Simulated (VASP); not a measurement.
The system is HgP.

```
CELL_PARAMETERS angstrom
3.84476 0.00000 0.00000
-1.92238 3.32966 0.00000
0.00000 0.00000 5.35865
ATOMIC_POSITIONS crystal
Hg 0.00000 0.00000 0.00000
Hg 0.00000 0.00000 0.50000
P 0.33333 0.66667 0.25000
P 0.66667 0.33333 0.75000
```

- Program: VASP 6.6.1
- Task: relaxation of cell and atoms
- Functional: PBEsol
- Potentials or basis: VASP PAW PBE potentials, release 64 (Hg, P)
- Cutoff: 600 eV
- k mesh: 10 × 10 × 6
- Occupations: gaussian, width 0.05 eV
- Spin: no spin polarisation

At the start: pressure 27.5 GPa; volume 17.15 Å³/atom.

Task: How do energy, volume and symmetry change on relaxing?

Result: Over 16 steps the energy falls by 309.9 meV/atom and the volume is 20.20 Å³/atom (+17.8 %); space group P6_3/mmc (No. 194, to 0.1 Å) before and after.

The path:
```csv
step,energy change (eV),largest force (eV/Å),pressure (GPa),volume (Å³)
1,0.0000,0.0000,27.52,68.60
2,-0.3596,0.0000,-10.32,102.06
3,-1.0994,0.0000,-0.87,83.87
4,-1.0999,0.0000,-0.56,83.55
5,-1.0998,0.0000,-0.24,83.23
6,-1.1334,0.0000,-0.07,82.79
7,-1.1837,0.0000,0.88,81.30
8,-1.1906,0.0000,1.31,80.70
9,-1.2014,0.0000,2.35,79.41
10,-1.2243,0.0000,-0.30,81.53
11,-1.2246,0.0000,-0.72,81.91
12,-1.2297,0.0000,-0.80,81.89
13,-1.2354,0.0000,-1.07,81.75
14,-1.2363,0.0000,-1.00,81.81
15,-1.2382,0.0000,0.64,80.19
16,-1.2394,0.0000,-0.01,80.81
```

Final structure:
```cif
data_structure
_symmetry_space_group_name_H-M 'P 1'
_symmetry_Int_Tables_number 1
_cell_length_a 3.6880
_cell_length_b 3.6880
_cell_length_c 6.8600
_cell_angle_alpha 90.000
_cell_angle_beta 90.000
_cell_angle_gamma 120.000
_cell_volume 80.81
loop_
_atom_site_label
_atom_site_type_symbol
_atom_site_fract_x
_atom_site_fract_y
_atom_site_fract_z
_atom_site_occupancy
Hg1 Hg 0.00000 0.00000 0.00000 1
Hg2 Hg 0.00000 0.00000 0.50000 1
P1 P 0.33333 0.66667 0.25000 1
P2 P 0.66667 0.33333 0.75000 1
```

Caveat: the volume moved by over 15 % at a fixed basis, so the end points are rough; the PAW data sets were made with another functional, which shifts forces and pressure a little.

Time and hardware: the PBEsol cell relaxation behind this (4 atoms in its input) took 10 min of wall time on one MPI rank of Intel Xeon Platinum 8488C (Sapphire Rapids). Command: `mpirun -np 1 vasp_std > vasp.out`. The host was shared, so the time is rough.
